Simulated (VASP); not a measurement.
# Mo (I4/mmm) in VASP: a series of runs, part 2 of 2

VASP 6.6.1. The steps go on from the part before.

**5. Single point, PBEsol (strain +0.0500 x Voigt [1, 0, 0, 0, 0, 0])**

Input file INCAR:

```
ALGO = Fast
EDIFF = 1E-6
ENCUT = 520
GGA = PS
ISIF = 2
ISMEAR = 0
LASPH = True
LCHARG = True
LELF = True
LREAL = False
LVHAR = True
LWAVE = False
NBANDS = 13
NELM = 80
PREC = Accurate
SIGMA = 0.15
```

Input file KPOINTS:

```
k-points
0
Gamma
  22 22 22
```

Input file POSCAR:

```
Mo
1.0
   -1.6495500000      1.5710000000      1.5710000000
    1.6495500000     -1.5710000000      1.5710000000
    1.6495500000      1.5710000000     -1.5710000000
Mo
1
Direct
    0.0000000000      0.0000000000      0.0000000000
```

Potentials or basis: VASP PAW PBE potentials, release 64 (Mo_sv).

Started as:

```
cat potpaw_PBE.64/Mo_sv/POTCAR > POTCAR
mpirun -np 1 vasp_std > vasp.out
```

OUTCAR:

```text
EDIFF = 1E-6
   ENCUT = 520
   GGA = PS
   ISIF = 2
   ISMEAR = 0
   LASPH = True
   LREAL = False
   NELM = 80
   PREC = Accurate

 ion  position               nearest neighbor table
   1  0.000  0.000  0.000-

  LATTYP: Found a body centered tetragonal cell.
 ALAT       =     3.1420000000
 C/A-ratio  =     1.0500000000

  Lattice vectors:

 A1 = (  -1.6495500000,   1.5710000000,  -1.5710000000)
 A2 = (  -1.6495500000,  -1.5710000000,   1.5710000000)
 A3 = (   1.6495500000,   1.5710000000,   1.5710000000)

Analysis of symmetry for initial positions (statically):
=====================================================================
 Subroutine PRICEL returns:
 Original cell was already a primitive cell.

 Routine SETGRP: Setting up the symmetry group for a
 body centered tetragonal supercell.

 Subroutine GETGRP returns: Found 16 space group operations
 (whereof 16 operations were pure point group operations)
 out of a pool of 16 trial point group operations.

The static configuration has the point symmetry D_4h.

Analysis of symmetry for dynamics (positions and initial velocities):
=====================================================================
 Subroutine PRICEL returns:
 Original cell was already a primitive cell.

 Routine SETGRP: Setting up the symmetry group for a
 body centered tetragonal supercell.

 Subroutine GETGRP returns: Found 16 space group operations
 (whereof 16 operations were pure point group operations)
 out of a pool of 16 trial point group operations.

The dynamic configuration has the point symmetry D_4h.

 Subroutine INISYM returns: Found 16 space group operations
 (whereof 16 operations are pure point group operations),
 and found     1 'primitive' translations

----------------------------------------------------------------------------------------

                                     Primitive cell

  volume of cell :      16.2846

  direct lattice vectors                    reciprocal lattice vectors
    -1.649550000  1.571000000  1.571000000     0.000000000  0.318268619  0.318268619
[... 116 lines left out ...]
 RMM-DIIS sequential band-by-band and
 Gauss-broadening in eV      SIGMA  =   0.15
  energy-cutoff  :      520.00
  volume of cell :       16.28
 maximum number of plane-waves:       454
 NGX is ok and might be reduce to    24

 number of electron      14.0000000 magnetization

 Free energy of the ion-electron system (eV)
  ---------------------------------------------------
  ext. energy  EPLUGINS =         0.00000000
  ---------------------------------------------------
  free energy    TOTEN  =       -11.71517785 eV

  energy without entropy =      -11.70767678  energy(sigma->0) =      -11.71142731

 E-fermi :  11.8031     XC(G=0): -13.2986

 val. band max:       11.8027915920   @ k =  -0.3182   0.3182   0.2273
 cond. band min:      11.8122070187   @ k =   0.3636   0.0909  -0.0000
 fundamental gap:      0.0094154266
 Fermi energy:        11.8031261121

 k-point     1 :       0.0000    0.0000    0.0000
  band No.  band energies     occupation
      1     -49.3735      2.00000
      2     -22.7576      2.00000
      3     -22.7452      2.00000
      4     -22.7452      2.00000
      5       4.6731      2.00000
      6      10.3793      2.00000
      7      10.3793      2.00000
      8      10.8902      2.00000
      9      13.0398      0.00000
     10      13.6885      0.00000
     11      25.9996      0.00000
     12      26.8858      0.00000
     13      26.8858      0.00000
[... 354 lines left out ...]
  band No.  band energies     occupation
      1     -49.3561      2.00000
      2     -22.8564      2.00000
      3     -22.7761      2.00000
      4     -22.7513      2.00000
      5       5.0130      2.00000
      6      10.3548      2.00000
      7      10.3654      2.00000
      8      11.0419      2.00000
      9      12.8603      0.00000
     10      13.6102      0.00000
     11      26.4527      0.00000
     12      27.2585      0.00000
     13      27.4547      0.00000

 [... further k-points ...]

------------------------ aborting loop because EDIFF is reached ----------------------------------------

  FORCE on cell =-STRESS in cart. coord.  units (eV):
  Direction    XX          YY          ZZ          XY          YZ          ZX
  --------------------------------------------------------------------------------------
  -------------------------------------------------------------------------------------
  Total       -2.3118643     -1.0025603     -1.0025603     -0.0000000      0.0000000      0.0000000
  in kB     -227.4547879    -98.6377693    -98.6377693     -0.0000000      0.0000000      0.0000000
  external PRESSURE =    -141.5767755 kB  Pullay stress =       0.0000000 kB

 VOLUME and BASIS-vectors are now :
 -----------------------------------------------------------------------------
  energy-cutoff  :      520.00
  volume of cell :       16.28
      direct lattice vectors                 reciprocal lattice vectors
    -1.649550000  1.571000000  1.571000000     0.000000000  0.318268619  0.318268619
     1.649550000 -1.571000000  1.571000000     0.303112970  0.000000000  0.318268619
     1.649550000  1.571000000 -1.571000000     0.303112970  0.318268619  0.000000000

 POSITION                                       TOTAL-FORCE (eV/Angst)
 -----------------------------------------------------------------------------------
      0.00000      0.00000      0.00000        -0.000000      0.000000     -0.000000
 -----------------------------------------------------------------------------------
    total drift:                               -0.000000      0.000000      0.000000

  FREE ENERGIE OF THE ION-ELECTRON SYSTEM (eV)
  ---------------------------------------------------
  free  energy   TOTEN  =       -11.7151778471 eV

  energy  without entropy=      -11.7076767816  energy(sigma->0) =      -11.71142731
```

It took 98 s on 1 thread of AMD EPYC 9R45 (Zen 5), shared host; peak memory 0.24 GiB.

What came out:

| Quantity | Value |
| --- | --- |
| Free energy | -11.7152 eV |
| Pressure | -14.2 GPa |
| Band gap on the k mesh | zero (bands 7 and 8 overlap by 4.69 eV) |

Stress tensor (GPa, compression positive):
```
-22.75   0.00   0.00
  0.00  -9.86   0.00
  0.00   0.00  -9.86
```

Caveat: the cell differs from its parent crystal (strain +0.0500 x Voigt [1, 0, 0, 0, 0, 0]); the stress differs along the axes, from -23 to -10 GPa; the PAW data sets were made with another functional, which shifts forces and pressure a little.

**6. The runs side by side**

| cell | further INCAR settings | gap on the mesh (eV) | pressure (GPa) |
| --- | --- | --- | --- |
| a = 2.676 Å, angles 112.2, 108.1, 108.1°, 1 atom | ALGO = Fast; EDIFF = 1e-06; NBANDS = 13 | none | 13.0 |
| a = 2.699 Å, angles 110.8, 108.8, 108.8°, 1 atom | ALGO = Fast; EDIFF = 1e-06; NBANDS = 13 | none | 4.5 |
| a = 2.744 Å, angles 108.1, 110.1, 110.1°, 1 atom | ALGO = Fast; EDIFF = 1e-07; NBANDS = 13 | none | -8.9 |
| a = 2.767 Å, angles 106.8, 110.8, 110.8°, 1 atom | ALGO = Fast; EDIFF = 1e-06; NBANDS = 13 | none | -14.2 |

Alike in all rows: task single point; level PBEsol; potentials or basis VASP PAW PBE potentials, release 64 (Mo_sv); no spin polarisation; k mesh 22 × 22 × 22; cutoff (eV) 520; smearing gaussian 0.15 eV.

Caveats: the PAW data sets were made with another functional, which shifts forces and pressure a little; the stress differs along the axes, from 7 to 25 GPa (at least some runs); the stress differs along the axes, from 2 to 10 GPa (at least some runs); the stress differs along the axes, from -14 to -7 GPa (at least some runs); the stress differs along the axes, from -23 to -10 GPa (at least some runs).

Total energies depend on the potentials used, so only differences within one code and one set of settings carry meaning.
